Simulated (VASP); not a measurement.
# F (Pm-3m) in VASP: further runs

F is run at these levels: PBE; tasks: electric field gradients.

Program: VASP 6.6.1. These are calculated values, not measurements. Logs are shortened: lines on timing, memory, paths and dates and some standing lists are left out, and cuts for length are marked.

### Step 1. The cell of the first run

Symmetry: Pm-3m, No. 221, cubic system. The conventional cell has a = 2.194 Å, b = 2.194 Å, c = 2.194 Å, α = 90.00°, β = 90.00°, γ = 90.00°. F (site symmetry m-3m) has 6 F at 2.19 Å within 2.9 Å.

### Step 2. Electric field gradients, PBE

INCAR

```
PREC = Accurate
ENCUT = 520
EDIFF = 1E-8
ISMEAR = -1
SIGMA = 0.08
LREAL = F
LASPH = T
NELM = 80
ALGO = Normal
ISIF = 2
LWAVE = F
LCHARG = F
GGA = PE
LEFG = T
NBANDS = 10
```

KPOINTS

```
regular mesh
0
Gamma
  15 15 15
```

POSCAR

```
F
1.0
    2.1940783370      0.0000000000      0.0000000000
    0.0000000000      2.1940783370      0.0000000000
    0.0000000000      0.0000000000      2.1940783370
F
1
Direct
    0.0000000000      0.0000000000      0.0000000000
```

Potentials or basis: VASP PAW PBE potentials, release 64 (F).

Started as:

```sh
$ cat potpaw_PBE.64/F/POTCAR > POTCAR
$ mpirun -np 1 vasp_std > vasp.out
```

OUTCAR:

```text
PREC = Accurate
   ENCUT = 520
   EDIFF = 1E-8
   ISMEAR = -1
   LREAL = F
   LASPH = T
   NELM = 80
   ISIF = 2
   GGA = PE

 ion  position               nearest neighbor table
   1  0.000  0.000  0.000-

  LATTYP: Found a simple cubic cell.
 ALAT       =     2.1940783370

  Lattice vectors:

 A1 = (   2.1940783370,   0.0000000000,   0.0000000000)
 A2 = (   0.0000000000,   2.1940783370,   0.0000000000)
 A3 = (   0.0000000000,   0.0000000000,   2.1940783370)

Analysis of symmetry for initial positions (statically):
=====================================================================
 Subroutine PRICEL returns:
 Original cell was already a primitive cell.

 Routine SETGRP: Setting up the symmetry group for a
 simple cubic supercell.

 Subroutine GETGRP returns: Found 48 space group operations
 (whereof 48 operations were pure point group operations)
 out of a pool of 48 trial point group operations.

The static configuration has the point symmetry O_h .

Analysis of symmetry for dynamics (positions and initial velocities):
=====================================================================
 Subroutine PRICEL returns:
 Original cell was already a primitive cell.

 Routine SETGRP: Setting up the symmetry group for a
 simple cubic supercell.

 Subroutine GETGRP returns: Found 48 space group operations
 (whereof 48 operations were pure point group operations)
 out of a pool of 48 trial point group operations.

The dynamic configuration has the point symmetry O_h .

 Subroutine INISYM returns: Found 48 space group operations
 (whereof 48 operations are pure point group operations),
 and found     1 'primitive' translations

----------------------------------------------------------------------------------------

                                     Primitive cell

  volume of cell :      10.5622

  direct lattice vectors                    reciprocal lattice vectors
     2.194078337  0.000000000  0.000000000     0.455772241  0.000000000  0.000000000
     0.000000000  2.194078337  0.000000000     0.000000000  0.455772241  0.000000000
     0.000000000  0.000000000  2.194078337     0.000000000  0.000000000  0.455772241

  length of vectors
     2.194078337  2.194078337  2.194078337     0.455772241  0.455772241  0.455772241

  position of ions in fractional coordinates (direct lattice)
     0.000000000  0.000000000  0.000000000

  ion indices of the primitive-cell ions
   primitive index   ion index
                 1           1

----------------------------------------------------------------------------------------

 KPOINTS: regular mesh

Automatic generation of k-mesh.
 Grid dimensions read from file:
 generate k-points for:   15   15   15

 Generating k-lattice:

  Cartesian coordinates                     Fractional coordinates (reciprocal lattice)
     0.030384816  0.000000000  0.000000000     0.066666667  0.000000000  0.000000000
     0.000000000  0.030384816  0.000000000     0.000000000  0.066666667  0.000000000
     0.000000000  0.000000000  0.030384816     0.000000000  0.000000000  0.066666667

  Length of vectors
     0.030384816  0.030384816  0.030384816

  Shift w.r.t. Gamma in fractional coordinates (k-lattice)
     0.000000000  0.000000000  0.000000000

 Subroutine IBZKPT returns following result:
 ===========================================

 Found    120 irreducible k-points:

 Following reciprocal coordinates:
            Coordinates               Weight
  0.000000  0.000000  0.000000      1.000000
  0.066667  0.000000  0.000000      6.000000
  0.133333  0.000000  0.000000      6.000000
  0.200000  0.000000  0.000000      6.000000
  0.266667  0.000000  0.000000      6.000000
  0.333333  0.000000  0.000000      6.000000
[... 16 lines left out ...]
  0.266667  0.200000  0.000000     24.000000
  0.333333  0.200000  0.000000     24.000000
 [... further k-points ...]
   k-points           NKPTS =    120   k-points in BZ     NKDIM =    120   number of bands    NBANDS=     10
   number of dos      NEDOS =    301   number of ions     NIONS =      1
   total plane-waves  NPLWV =   4096
   dimension x,y,z NGX =    16 NGY =   16 NGZ =   16
   dimension x,y,z NGXF=    32 NGYF=   32 NGZF=   32
   ions per type =               1
   NGX,Y,Z   is equivalent  to a cutoff of  12.12, 12.12, 12.12 a.u.
   NGXF,Y,Z  is equivalent  to a cutoff of  24.25, 24.25, 24.25 a.u.
 SYSTEM =  unknown system
   PREC   = accura    normal or accurate (medium, high low for compatibility)
   ISTART =      0    job   : 0-new  1-cont  2-samecut
   ICHARG =      2    charge: 1-file 2-atom 10-const
   ISPIN  =      1    spin polarized calculation?
   LNONCOLLINEAR =      F non collinear calculations
   LSORBIT =      F    spin-orbit coupling
   LASPH  =      T    aspherical Exc in radial PAW
   ENCUT  =  520.0 eV  38.22 Ry    6.18 a.u.   4.08  4.08  4.08*2*pi/ulx,y,z
   NELM   =     80;   NELMIN=  2; NELMDL= -5     # of ELM steps
   EDIFF  = 0.1E-07   stopping-criterion for ELM
   LREAL  =      F    real-space projection
   EDIFFG = 0.1E-06   stopping-criterion for IOM
   NSW    =      0    number of steps for IOM
   IBRION =     -1    ionic relax: 0-MD 1-quasi-New 2-CG
   NFREE  =      0    steps in history (QN), initial steepest desc. (CG)
   ISIF   =      2    stress and relaxation
   ISYM   =      2    0-nonsym 1-usesym 2-fastsym
   POTIM  = 0.5000    time-step for ionic-motion
   TEBEG  =    0.0;   TEEND  =   0.0 temperature during run
   PSTRESS=    0.0 pullay stress
   NELECT =       7.0000    total number of electrons
   NUPDOWN=      -1.0000    fix difference up-down
   EMIN   =  10.00;   EMAX   =-10.00  energy-range for DOS
   EFERMI =   0.00;   METHOD = LEGACY
   ISMEAR =    -1;   SIGMA  =   0.08  broadening in eV -4-tet -1-fermi 0-gaus
   EFERMI_NEDOS =   21; number of points for ismear=-14 and -15
   IALGO  =     38    algorithm
   IMIX   =      4    mixing-type and parameters
     AMIX     =   0.40;   BMIX     =  1.00
     AMIX_MAG =   1.60;   BMIX_MAG =  1.00
  volume/ion in A,a.u.               =      10.56        71.28
  Fermi-wavevector in a.u.,A,eV,Ry     =   1.427322  2.697248 27.718454  2.037249
  Thomas-Fermi vector in A             =   2.547504
   LORBIT       =      0    0 simple, 1 ext, 2 COOP (PROOUT), +10 PAW based schemes
   GGA     = PE    functional components
   LHFCALC =     F    Hartree Fock is set to
   AEXX    =    0.0000 exact exchange contribution
   IVDW    =     0    specifies the selected vdW correction
   LEPSILON=     F    determine dielectric tensor
   LRPA    =     F    only Hartree local field effects (RPA)
 non-spin polarized calculation
  energy-cutoff  :      520.00
  volume of cell :       10.56
 maximum number of plane-waves:       292
   NGX =  9   NGY =  9   NGZ =  9

 number of electron       7.0000001 magnetization

 Free energy of the ion-electron system (eV)
  ---------------------------------------------------
  ext. energy  EPLUGINS =         0.00000000
  ---------------------------------------------------
  free energy    TOTEN  =        -1.06071528 eV

  energy without entropy =       -1.02228773  energy(sigma->0) =       -1.04150150

 E-fermi :  -3.2611     XC(G=0):  -9.8997

 val. band max:       -3.2696637107   @ k =   0.2000   0.2000   0.0667
 cond. band min:      -3.2529544008   @ k =   0.2667   0.1333   0.0667
 fundamental gap:      0.0167093100
 Fermi energy:        -3.2611160552

 k-point     1 :       0.0000    0.0000    0.0000
  band No.  band energies     occupation
      1     -25.5959      2.00000
      2      -3.3648      1.57037
      3      -3.3648      1.57037
      4      -3.3648      1.57037
      5       9.2574      0.00000
      6      25.1758      0.00000
      7      25.1758      0.00000
      8      36.6450      0.00000
      9      36.6450      0.00000
     10      36.6450      0.00000

 k-point     2 :       0.0667    0.0000    0.0000
  band No.  band energies     occupation
      1     -25.5490      2.00000
      2      -3.6022      1.97225
      3      -3.3464      1.48756
      4      -3.3464      1.48756
      5       9.4560      0.00000
      6      25.0500      0.00000
      7      25.3025      0.00000
      8      36.5428      0.00000
      9      36.5428      0.00000
     10      36.6547      0.00000

 k-point     3 :       0.1333    0.0000    0.0000
  band No.  band energies     occupation
      1     -25.4128      2.00000
      2      -4.2452      1.99999
      3      -3.2941      1.20306
      4      -3.2941      1.20306
      5      10.0100      0.00000
      6      24.5980      0.00000
      7      25.6800      0.00000
      8      36.2392      0.00000
      9      36.2392      0.00000
     10      36.9043      0.00000

 k-point     4 :       0.2000    0.0000    0.0000
  band No.  band energies     occupation
      1     -25.2045      2.00000
      2      -5.1333      2.00000
      3      -3.2162      0.72647
      4      -3.2162      0.72647
      5      10.8313      0.00000
      6      23.7174      0.00000
      7      26.2996      0.00000
      8      35.7632      0.00000
      9      35.7632      0.00000
     10      37.7020      0.00000

 k-point     5 :       0.2667    0.0000    0.0000
  band No.  band energies     occupation
      1     -24.9523      2.00000
      2      -6.0901      2.00000
      3      -3.1256      0.31053
      4      -3.1256      0.31053
      5      11.8433      0.00000
      6      22.4527      0.00000
      7      27.1416      0.00000
      8      35.1800      0.00000
      9      35.1800      0.00000
     10      39.0881      0.00000

 k-point     6 :       0.3333    0.0000    0.0000
  band No.  band energies     occupation
      1     -24.6967      2.00000
      2      -6.9609      2.00000
      3      -3.0377      0.11548
      4      -3.0377      0.11548
      5      12.9935      0.00000
      6      20.9660      0.00000
      7      28.1590      0.00000
      8      34.5999      0.00000
      9      34.5999      0.00000
     10      40.5523      0.00000
[... 183 lines left out ...]
 k-point    21 :       0.4667    0.1333    0.0000
  band No.  band energies     occupation
      1     -24.2068      2.00000
      2      -7.7824      2.00000
      3      -3.6166      1.97675
      4      -2.8699      0.01492
      5      15.2251      0.00000
      6      18.8290      0.00000
      7      29.2939      0.00000
      8      30.7006      0.00000
      9      34.3864      0.00000
     10      40.5457      0.00000

 k-point    22 :       0.2000    0.2000    0.0000
  band No.  band energies     occupation
      1     -24.8268      2.00000
      2      -5.0713      2.00000
      3      -4.6515      2.00000
      4      -3.0750      0.17791
      5      12.0431      0.00000
      6      24.5146      0.00000
      7      24.7819      0.00000
      8      33.0065      0.00000
      9      35.7987      0.00000
     10      41.7188      0.00000

 k-point    23 :       0.2667    0.2000    0.0000
  band No.  band energies     occupation
      1     -24.5859      2.00000
      2      -5.8063      2.00000
      3      -4.6551      2.00000
      4      -2.9892      0.06466
      5      12.8028      0.00000
      6      23.2699      0.00000
      7      25.2520      0.00000
      8      32.6346      0.00000
      9      35.6745      0.00000
     10      40.7389      0.00000

 k-point    24 :       0.3333    0.2000    0.0000
  band No.  band energies     occupation
      1     -24.3417      2.00000
      2      -6.6102      2.00000
      3      -4.5175      2.00000
      4      -2.9060      0.02334
      5      13.6329      0.00000
      6      21.7831      0.00000
      7      25.9820      0.00000
      8      32.0586      0.00000
      9      35.4387      0.00000
     10      40.5681      0.00000

 [... further k-points ...]
[... 5 lines left out ...]
  --------------------------------------------------------------------------------------
  -------------------------------------------------------------------------------------
  Total       -0.0502981     -0.0502981     -0.0502981     -0.0000000      0.0000000     -0.0000000
  in kB       -7.6296722     -7.6296722     -7.6296722     -0.0000000      0.0000000     -0.0000000
  external PRESSURE =      -7.6296722 kB  Pullay stress =       0.0000000 kB

 VOLUME and BASIS-vectors are now :
 -----------------------------------------------------------------------------
  energy-cutoff  :      520.00
  volume of cell :       10.56
      direct lattice vectors                 reciprocal lattice vectors
     2.194078337  0.000000000  0.000000000     0.455772241  0.000000000  0.000000000
     0.000000000  2.194078337  0.000000000     0.000000000  0.455772241  0.000000000
     0.000000000  0.000000000  2.194078337     0.000000000  0.000000000  0.455772241

 POSITION                                       TOTAL-FORCE (eV/Angst)
 -----------------------------------------------------------------------------------
      0.00000      0.00000      0.00000         0.000000      0.000000      0.000000
 -----------------------------------------------------------------------------------
    total drift:                               -0.000000     -0.000000      0.000000

  FREE ENERGIE OF THE ION-ELECTRON SYSTEM (eV)
  ---------------------------------------------------
  free  energy   TOTEN  =        -1.0607152774 eV

  energy  without entropy=       -1.0222877307  energy(sigma->0) =       -1.04150150

 Electric field gradients (V/A^2)
---------------------------------------------------------------------
 ion       V_xx      V_yy      V_zz      V_xy      V_xz      V_yz
---------------------------------------------------------------------
   1      -0.000    -0.000     0.000     0.000     0.000     0.000
---------------------------------------------------------------------

 Electric field gradients after diagonalization (V/A^2)
 (convention: |V_zz| > |V_xx| > |V_yy|)
----------------------------------------------------------------------
 ion       V_xx      V_yy      V_zz     asymmetry (V_yy - V_xx)/ V_zz
----------------------------------------------------------------------
   1      -0.000    -0.000     0.000       0.460
----------------------------------------------------------------------

           NMR quadrupolar parameters

 Cq : quadrupolar parameter    Cq=e*Q*V_zz/h
 eta: asymmetry parameters     (V_yy - V_xx)/ V_zz
 Q  : nuclear electric quadrupole moment in mb (millibarn)
----------------------------------------------------------------------
 ion       Cq(MHz)       eta       Q (mb)
----------------------------------------------------------------------
   1       0.000       0.460       1.000
----------------------------------------------------------------------
```

It took 5.8 s on 1 thread of Intel Xeon 8259CL, shared host; peak memory 0.12 GiB.

What came out:

```yaml
Free_energy: -1.0607 eV
Pressure: -0.8 GPa
```

Levels at points of the mesh, in eV from the Fermi level:
```
           k point  band 2  band 3  band 4  band 5  band 6  band 7
(0.00, 0.00, 0.00)   -0.10   -0.10   -0.10   12.52   28.44   28.44
```

Caveat: without QUAD_EFG the Cq values of the log hold for a quadrupole moment of 1 mb, not for the nuclei; an odd number of electrons without spin polarisation forces a metal; a magnetic or distorted state may lie lower.

### Step 3. Electric field gradients, PBE (volume scaled by 1.02)

INCAR

```
  ALGO = Normal
  EDIFF = 1E-8
  ENCUT = 520
  GGA = PE
  ISIF = 2
  ISMEAR = -1
  LASPH = True
  LCHARG = False
  LEFG = True
  LREAL = False
  LWAVE = False
  NBANDS = 10
  NELM = 80
  PREC = Accurate
  SIGMA = 0.08
```

KPOINTS

```
k-points
0
Gamma
  15 15 15
```

POSCAR

```
F
1.0
    2.2086090806      0.0000000000      0.0000000000
    0.0000000000      2.2086090806      0.0000000000
    0.0000000000      0.0000000000      2.2086090806
F
1
Direct
    0.0000000000      0.0000000000      0.0000000000
```

Potentials or basis: VASP PAW PBE potentials, release 64 (F).

Started as:

```sh
$ cat potpaw_PBE.64/F/POTCAR > POTCAR
$ mpirun -np 1 vasp_std > vasp.out
```

OUTCAR:

```text
EDIFF = 1E-8
   ENCUT = 520
   GGA = PE
   ISIF = 2
   ISMEAR = -1
   LASPH = True
   LREAL = False
   NELM = 80
   PREC = Accurate

 ion  position               nearest neighbor table
   1  0.000  0.000  0.000-

  LATTYP: Found a simple cubic cell.
 ALAT       =     2.2086090806

  Lattice vectors:

 A1 = (   2.2086090806,   0.0000000000,   0.0000000000)
[... 517 lines left out ...]
 -----------------------------------------------------------------------------------
    total drift:                               -0.000000      0.000000      0.000000

  FREE ENERGIE OF THE ION-ELECTRON SYSTEM (eV)
  ---------------------------------------------------
  free  energy   TOTEN  =        -1.0599323138 eV

  energy  without entropy=       -1.0204173624  energy(sigma->0) =       -1.04017484

 Electric field gradients (V/A^2)
---------------------------------------------------------------------
 ion       V_xx      V_yy      V_zz      V_xy      V_xz      V_yz
---------------------------------------------------------------------
   1       0.000    -0.000    -0.000    -0.000     0.000    -0.000
---------------------------------------------------------------------

 Electric field gradients after diagonalization (V/A^2)
 (convention: |V_zz| > |V_xx| > |V_yy|)
----------------------------------------------------------------------
 ion       V_xx      V_yy      V_zz     asymmetry (V_yy - V_xx)/ V_zz
----------------------------------------------------------------------
   1      -0.000    -0.000     0.000       0.717
----------------------------------------------------------------------

           NMR quadrupolar parameters

 Cq : quadrupolar parameter    Cq=e*Q*V_zz/h
 eta: asymmetry parameters     (V_yy - V_xx)/ V_zz
 Q  : nuclear electric quadrupole moment in mb (millibarn)
----------------------------------------------------------------------
 ion       Cq(MHz)       eta       Q (mb)
----------------------------------------------------------------------
   1       0.000       0.717       1.000
----------------------------------------------------------------------
```

Wall time 6.2 s (1 thread of Intel Xeon 8259CL, shared host); peak memory 0.11 GiB.

What came out:

* Free energy: -1.0599 eV
* Pressure: -1.9 GPa

Levels at points of the mesh, in eV from the Fermi level:
```tsv
k point	band 2	band 3	band 4	band 5	band 6	band 7
(0.00, 0.00, 0.00)	-0.10	-0.10	-0.10	12.41	28.30	28.30
```

Caveat: without QUAD_EFG the Cq values of the log hold for a quadrupole moment of 1 mb, not for the nuclei; an odd number of electrons without spin polarisation forces a metal; a magnetic or distorted state may lie lower.
